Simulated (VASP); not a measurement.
Wanted: the native input for a VASP 6.6.1 run.

```
Task                   : single point
Functional             : PBE
Potentials or basis    : VASP PAW PBE potentials, release 64 (B, N, H)
Cutoff                 : 520 eV
k mesh                 : 1 × 1 × 1, shifted
Occupations            : gaussian, width 0.01 eV
Spin                   : no spin polarisation
Dipole correction      : no
Further INCAR settings : LREAL = Auto; ALGO = Normal; EDIFF = 1e-06; NBANDS = 94
```

The structure of B18HN17 (a cell with a defect) lies in POSCAR:

```
B18HN17
1.0
    7.4650312844      0.0000000000      0.0000000000
   -3.7325156422      6.4649067324      0.0000000000
    0.0000000000      0.0000000000      6.4954828762
B N H
18 17 1
Direct
    0.1270763968      0.2409784158      0.2449015023
    0.2131155861      0.0996911030      0.7585238283
    0.1202646450      0.5693965300      0.2245061407
    0.2130024611      0.4330773157      0.7472626702
    0.1191293083      0.9028921358      0.2380853539
    0.2128738311      0.7664232079      0.7449763760
    0.4470401369      0.2226601309      0.3178599886
    0.5459513583      0.0997926357      0.7584527414
    0.4792432740      0.5767476557      0.2072828078
    0.5458462616      0.4323787104      0.7595225797
    0.4533571756      0.9026957576      0.2379512210
    0.5463547986      0.7665226688      0.7435229342
    0.7852320581      0.2415219908      0.2415484718
    0.8797597643      0.1001610101      0.7451908361
    0.7685816144      0.5769590143      0.2036927836
    0.8794997597      0.4331312934      0.7472293220
    0.7927069121      0.9142231052      0.2265255314
    0.8796662174      0.7665640918      0.7443587228
    0.1023708129      0.2105928239      0.7505086143
    0.2296672180      0.1228396768      0.2704467663
    0.1021143057      0.5436776026      0.7413590881
    0.2457432934      0.4634022628      0.2223724905
    0.1022210248      0.8771603859      0.7470345478
    0.2300110382      0.7910070539      0.2345985804
    0.4348989090      0.2095536292      0.7754869789
    0.5631361652      0.1244065897      0.2603924889
    0.4356530404      0.5438203274      0.7485672354
    0.4354712861      0.8772102070      0.7464715948
    0.5694849230      0.7966193384      0.2233004305
    0.7686942052      0.2106691443      0.7494923008
    0.9025270313      0.1355851491      0.2393192716
    0.7687374606      0.5439602374      0.7493134541
    0.8871043816      0.4636982505      0.2219229701
    0.7690042978      0.8775083570      0.7411434434
    0.8976136328      0.7972726904      0.2141105759
    0.5171277874      0.3611003387      0.4372376447
```

One way to write it, as run:

INCAR

```
ALGO     = Normal         # electronic algorithm
EDIFF    = 1E-6           # SCF threshold, eV
ENCUT    = 520            # plane-wave cutoff, eV
GGA      = PE             # functional
GGA_COMPAT= F            
ISIF     = 2              # what is computed and relaxed
ISMEAR   = 0              # smearing method
LASPH    = T              # aspherical terms in the spheres
LCHARG   = F              # write CHGCAR
LREAL    = Auto         
LWAVE    = F              # write WAVECAR
NBANDS   = 94             # bands
NELM     = 120            # most SCF steps
PREC     = Accurate       # precision mode
SIGMA    = 0.01           # smearing width, eV
```

KPOINTS

```
Automatic mesh
0
Gamma
  1 1 1
  0.25 0.25 0.25
```

Potentials or basis: VASP PAW PBE potentials, release 64 (B, N, H).

Run with:

```console
$ cat potpaw_PBE.64/B/POTCAR potpaw_PBE.64/N/POTCAR potpaw_PBE.64/H/POTCAR > POTCAR
$ mpirun -np 1 vasp_std > vasp.out
```

It gave:

```json
{
 "Pressure": "5.0 GPa",
 "Largest force": "0.268 eV/Å",
 "Band gap on the k mesh": "3.35 eV"
}
```

Run time: 5.4 min on 1 thread of Intel Xeon 8481C, with other jobs on the host, peak memory 0.43 GiB.
